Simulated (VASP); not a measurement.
# Li2AlO (I4/mmm) in VASP: single point with PBE

Aim: the single point of Li2AlO with PBE.

All numbers are computed with VASP 6.6.1; they aren't measurements. Logs are shortened: lines on timing, memory, paths and dates and some standing lists are left out, and cuts for length are marked.

## (1) The cell of the first run

The structure is tetragonal, space group I4/mmm (No. 139). The conventional cell has a = 5.163 Å, b = 5.163 Å, c = 4.232 Å, α = 90.00°, β = 90.00°, γ = 90.00°. Within 2.8 Å of Li (site symmetry mmm) lie 2 Li at 2.12 Å and 2 Al at 2.58 Å and 2 O at 2.58 Å. Within 2.8 Å of Al (site symmetry 4/mmm) lie 2 O at 2.12 Å and 4 Li at 2.58 Å. Within 2.8 Å of O (site symmetry 4/mmm) lie 2 Al at 2.12 Å and 4 Li at 2.58 Å.

The cell was generated, and may not be a known phase.

## (2) Single point, PBE

The input, INCAR:

```
ALGO     = Normal         # electronic algorithm
EDIFF    = 1E-6           # SCF threshold, eV
ENCUT    = 750            # plane-wave cutoff, eV
GGA      = PE             # functional
GGA_COMPAT= False        
ISIF     = 2              # what is computed and relaxed
ISMEAR   = 0              # smearing method
LASPH    = True           # aspherical terms in the spheres
LCHARG   = True           # write CHGCAR
LELF     = True           # ELF
LREAL    = False          # projectors in reciprocal space
LVHAR    = True         
LWAVE    = False          # write WAVECAR
NBANDS   = 16             # bands
NELM     = 120            # most SCF steps
PREC     = Accurate       # precision mode
SIGMA    = 0.2            # smearing width, eV
```

The input, KPOINTS:

```
k-points
0
Gamma
  6 6 6
```

The input, POSCAR:

```
Li2AlO
1.0
   -2.5817449897      2.5817449897      2.1161265849
    2.5817449897     -2.5817449897      2.1161265849
    2.5817449897      2.5817449897     -2.1161265849
Li Al O
2 1 1
Direct
    0.5000000000      0.0000000000      0.5000000000
    0.0000000000      0.5000000000      0.5000000000
    0.5000000000      0.5000000000      0.0000000000
    0.0000000000      0.0000000000      0.0000000000
```

Potentials or basis: VASP PAW PBE potentials, release 64 (Li_sv, Al, O).

Launch:

```console
$ cat potpaw_PBE.64/Li_sv/POTCAR potpaw_PBE.64/Al/POTCAR potpaw_PBE.64/O/POTCAR > POTCAR
$ mpirun -np 1 vasp_std > vasp.out
```

OUTCAR:

```text
EDIFF = 1E-6
   ENCUT = 750
   GGA = PE
   ISIF = 2
   ISMEAR = 0
   LASPH = True
   LREAL = False
   NELM = 120
   PREC = Accurate

 ion  position               nearest neighbor table
   1  0.500  0.000  0.500-   2 2.12   2 2.12   3 2.58   3 2.58
   2  0.000  0.500  0.500-   1 2.12   1 2.12   3 2.58   3 2.58
   3  0.500  0.500  0.000-   4 2.12   4 2.12   1 2.58   1 2.58   2 2.58   2 2.58
   4  0.000  0.000  0.000-   3 2.12   3 2.12

  LATTYP: Found a body centered tetragonal cell.
 ALAT       =     5.1634899794
 C/A-ratio  =     0.8196497305

  Lattice vectors:

 A1 = (  -2.5817449897,   2.5817449897,   2.1161265849)
 A2 = (   2.5817449897,  -2.5817449897,   2.1161265849)
 A3 = (   2.5817449897,   2.5817449897,  -2.1161265849)

Analysis of symmetry for initial positions (statically):
=====================================================================
 Subroutine PRICEL returns:
 Original cell was already a primitive cell.

 Routine SETGRP: Setting up the symmetry group for a
 body centered tetragonal supercell.

 Subroutine GETGRP returns: Found 16 space group operations
 (whereof 16 operations were pure point group operations)
 out of a pool of 16 trial point group operations.

The static configuration has the point symmetry D_4h.

Analysis of symmetry for dynamics (positions and initial velocities):
=====================================================================
 Subroutine PRICEL returns:
 Original cell was already a primitive cell.

 Routine SETGRP: Setting up the symmetry group for a
 body centered tetragonal supercell.

 Subroutine GETGRP returns: Found 16 space group operations
 (whereof 16 operations were pure point group operations)
 out of a pool of 16 trial point group operations.

The dynamic configuration has the point symmetry D_4h.

 Subroutine INISYM returns: Found 16 space group operations
 (whereof 16 operations are pure point group operations),
 and found     1 'primitive' translations

----------------------------------------------------------------------------------------

                                     Primitive cell

  volume of cell :      56.4194

  direct lattice vectors                    reciprocal lattice vectors
    -2.581744990  2.581744990  2.116126585     0.000000000  0.193667462  0.236280761
     2.581744990 -2.581744990  2.116126585     0.193667462  0.000000000  0.236280761
[... 85 lines left out ...]
   LSORBIT =      F    spin-orbit coupling
   LASPH  =      T    aspherical Exc in radial PAW
   ENCUT  =  750.0 eV  55.12 Ry    7.42 a.u.   9.42  9.42  9.42*2*pi/ulx,y,z
   NELM   =    120;   NELMIN=  2; NELMDL= -5     # of ELM steps
   EDIFF  = 0.1E-05   stopping-criterion for ELM
   LREAL  =      F    real-space projection
   EDIFFG = 0.1E-04   stopping-criterion for IOM
   NSW    =      0    number of steps for IOM
   IBRION =     -1    ionic relax: 0-MD 1-quasi-New 2-CG
   NFREE  =      0    steps in history (QN), initial steepest desc. (CG)
   ISIF   =      2    stress and relaxation
   ISYM   =      2    0-nonsym 1-usesym 2-fastsym
   POTIM  = 0.5000    time-step for ionic-motion
   TEBEG  =    0.0;   TEEND  =   0.0 temperature during run
   PSTRESS=    0.0 pullay stress
   NELECT =      15.0000    total number of electrons
   NUPDOWN=      -1.0000    fix difference up-down
   EMIN   =  10.00;   EMAX   =-10.00  energy-range for DOS
   EFERMI =   0.00;   METHOD = LEGACY
   ISMEAR =     0;   SIGMA  =   0.20  broadening in eV -4-tet -1-fermi 0-gaus
   EFERMI_NEDOS =   21; number of points for ismear=-14 and -15
   IALGO  =     38    algorithm
   IMIX   =      4    mixing-type and parameters
     AMIX     =   0.40;   BMIX     =  1.00
     AMIX_MAG =   1.60;   BMIX_MAG =  1.00
  volume/ion in A,a.u.               =      14.10        95.18
  Fermi-wavevector in a.u.,A,eV,Ry     =   1.052679  1.989274 15.077056  1.108132
  Thomas-Fermi vector in A             =   2.187771
   LORBIT       =      0    0 simple, 1 ext, 2 COOP (PROOUT), +10 PAW based schemes
   GGA     = PE    functional components
   LHFCALC =     F    Hartree Fock is set to
   AEXX    =    0.0000 exact exchange contribution
   IVDW    =     0    specifies the selected vdW correction
   LEPSILON=     F    determine dielectric tensor
   LRPA    =     F    only Hartree local field effects (RPA)
 non-spin polarized calculation
 Gauss-broadening in eV      SIGMA  =   0.20
  energy-cutoff  :      750.00
  volume of cell :       56.42
 maximum number of plane-waves:      2674
 NGX is ok and might be reduce to    40

 number of electron      15.0000001 magnetization

 Free energy of the ion-electron system (eV)
  ---------------------------------------------------
  ext. energy  EPLUGINS =         0.00000000
  ---------------------------------------------------
  free energy    TOTEN  =       -13.12442350 eV

  energy without entropy =      -13.07001704  energy(sigma->0) =      -13.09722027

 E-fermi :   3.8603     XC(G=0):  -8.8896

 val. band max:        3.8578593385   @ k =   0.3333   0.1667   0.1667
 cond. band min:       3.9391194137   @ k =  -0.1667  -0.3333   0.1667
 fundamental gap:      0.0812600752
 Fermi energy:         3.8602728386

 k-point     1 :       0.0000    0.0000    0.0000
  band No.  band energies     occupation
      1     -43.8949      2.00000
      2     -43.6880      2.00000
      3     -14.2621      2.00000
      4      -1.0685      2.00000
      5      -0.8159      2.00000
      6       0.4238      2.00000
[... 433 lines left out ...]
      3     -14.1272      2.00000
      4      -2.9169      2.00000
      5       0.0225      2.00000
      6       0.0390      2.00000
[... 8 lines left out ...]
     15      13.2110      0.00000
     16      15.0798      0.00000

 [... further k-points ...]
[... 5 lines left out ...]
  --------------------------------------------------------------------------------------
  -------------------------------------------------------------------------------------
  Total        0.0783946      0.0783946     -0.0939131      0.0000000      0.0000000      0.0000000
  in kB        2.2262221      2.2262221     -2.6669119      0.0000000      0.0000000      0.0000000
  external PRESSURE =       0.5951775 kB  Pullay stress =       0.0000000 kB

 VOLUME and BASIS-vectors are now :
 -----------------------------------------------------------------------------
  energy-cutoff  :      750.00
  volume of cell :       56.42
      direct lattice vectors                 reciprocal lattice vectors
    -2.581744990  2.581744990  2.116126585     0.000000000  0.193667462  0.236280761
     2.581744990 -2.581744990  2.116126585     0.193667462  0.000000000  0.236280761
     2.581744990  2.581744990 -2.116126585     0.193667462  0.193667462  0.000000000

 POSITION                                       TOTAL-FORCE (eV/Angst)
 -----------------------------------------------------------------------------------
      0.00000      2.58174      0.00000         0.000000     -0.000000      0.000000
      2.58174      0.00000      0.00000         0.000000     -0.000000      0.000000
      0.00000      0.00000      2.11613        -0.000000      0.000000     -0.000000
      0.00000      0.00000      0.00000        -0.000000      0.000000     -0.000000
 -----------------------------------------------------------------------------------
    total drift:                               -0.000000     -0.000000      0.000000

  FREE ENERGIE OF THE ION-ELECTRON SYSTEM (eV)
  ---------------------------------------------------
  free  energy   TOTEN  =       -13.1244235028 eV

  energy  without entropy=      -13.0700170433  energy(sigma->0) =      -13.09722027
```

Wall time 48 s (1 thread of Intel Xeon 8481C, shared host); peak memory 0.25 GiB.

What came out:

```
Free energy            : -13.1244 eV
Pressure               : 0.1 GPa
Band gap on the k mesh : zero (an odd number of electrons rules out a gap without spin polarisation)
```

The gap in the log of VASP goes by the Fermi energy; the results here count the filled bands.